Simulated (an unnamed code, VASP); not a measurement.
# One calculation of AlFe2, two programs

```
Al Fe
1.0
     4.24237    0.00000    0.00000
    -2.12119    3.67400    0.00000
     0.00000    0.00000    2.61852
Al Fe
1 2
Direct
  0.00000 0.00000 0.00000
  0.33333 0.66667 0.50000
  0.66667 0.33333 0.50000
```

Alike in both runs: task single point; functional LDA; k mesh 7 × 7 × 9; collinear spin.

|  | VASP | unnamed code |
| --- | --- | --- |
| version | VASP 6.6.1 | unnamed code |
| potentials or method | VASP PAW LDA potentials, release 64 (Al, Fe), cutoff 520 eV | all-electron (LAPW or listed datasets) |
| occupations | methfessel-paxton of order 1, width 0.1 eV | cold |

The unnamed code gave:

- net moment per atom (μB): 1.50
- size of the moment on the site where the two differ most (μB): 2.30

Question: Estimate VASP's values.

Answer: net moment per atom (μB): 1.49; size of the moment on the site where the two differ most (μB): 2.24.

LDA's correlation is that of Perdew and Zunger in VASP and of Perdew and Wang (1992) in the unnamed code. Site moments also hang on the region over which each program counts them. The unnamed code ran all-electron here, and VASP with PAW potentials. The unnamed code's warnings: stability check not made.
